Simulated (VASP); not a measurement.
Wanted: the native input for a VASP 6.6.1 run.

| Quantity | Value |
| --- | --- |
| Task | single point |
| Functional | PBE |
| Potentials or basis | VASP PAW PBE potentials, release 64 (Mg, Se, Hg) |
| Cutoff | 520 eV |
| k mesh | 2 × 2 × 2 |
| Occupations | fermi-dirac, width 0.026 eV |
| Spin | no spin polarisation |
| Dipole correction | no |
| Further INCAR settings | LREAL = Auto; ALGO = Normal; EDIFF = 1e-07; NBANDS = 66 |

The structure of MgHgSe2 lies in POSCAR:

```
MgHgSe2
1.0
    8.6277221453      0.0000000000      0.0000000000
    0.0000000000      8.6277221453      0.0000000000
    0.0000000000      0.0000000000      5.9854478143
Mg Se Hg
4 8 4
Direct
    0.0025193208     -0.0144082062      0.0189618227
    0.0037785176      0.4865553073     -0.0228126623
    0.5175284884      0.0026979311      0.0128062264
    0.5132461298      0.5025806264     -0.0081987182
   -0.0081976446      0.2388010376      0.2551850835
    0.2683558836      0.0014985415      0.7912261784
    0.0142750309      0.7415257344      0.2467661645
    0.2595253953      0.4995006709      0.7720371380
    0.4951631413      0.2723239066      0.2311081882
    0.7588340108      0.0025822575      0.7724939125
    0.5019427987      0.7532267371      0.2241967588
    0.7595347752      0.5057167960      0.7538759237
    0.2521684129      0.2514704303      0.4938103366
    0.2581438023      0.7497312606      0.5125897168
    0.7378697289      0.2500068922      0.4915007350
    0.7340694210      0.7495338736      0.4910006889
```

One way to write it, as run:

INCAR

```
SYSTEM = MgHgSe2
ALGO = Normal
EDIFF = 1E-7
ENCUT = 520
GGA = PE
ISIF = 2
ISMEAR = -1
LASPH = .TRUE.
LCHARG = .TRUE.
LELF = .TRUE.
LREAL = Auto
LVHAR = .TRUE.
LWAVE = .FALSE.
NBANDS = 66
NELM = 80
PREC = Accurate
SIGMA = 0.026
```

KPOINTS

```
k-points
0
G
  2 2 2
  0 0 0
```

Potentials or basis: VASP PAW PBE potentials, release 64 (Mg, Se, Hg).

Command:

```bash
$ cat potpaw_PBE.64/Mg/POTCAR potpaw_PBE.64/Se/POTCAR potpaw_PBE.64/Hg/POTCAR > POTCAR
$ mpirun -np 1 vasp_std > vasp.out
```

It gave:

| Item | Value |
| --- | --- |
| Pressure | 1.7 GPa |
| Largest force | 0.978 eV/Å |
| Band gap on the k mesh | 0.57 eV, direct |

Caveat: the k points lie up to 0.52 Å⁻¹ apart; spin-orbit coupling is left out, which moves the levels of the heavy elements.

It took 5.7 min on 1 thread of Intel(R) Xeon(R) Platinum 8259CL CPU @ 2.50GHz (Skylake/Cascade Lake), on a shared host, peak memory 0.53 GiB.
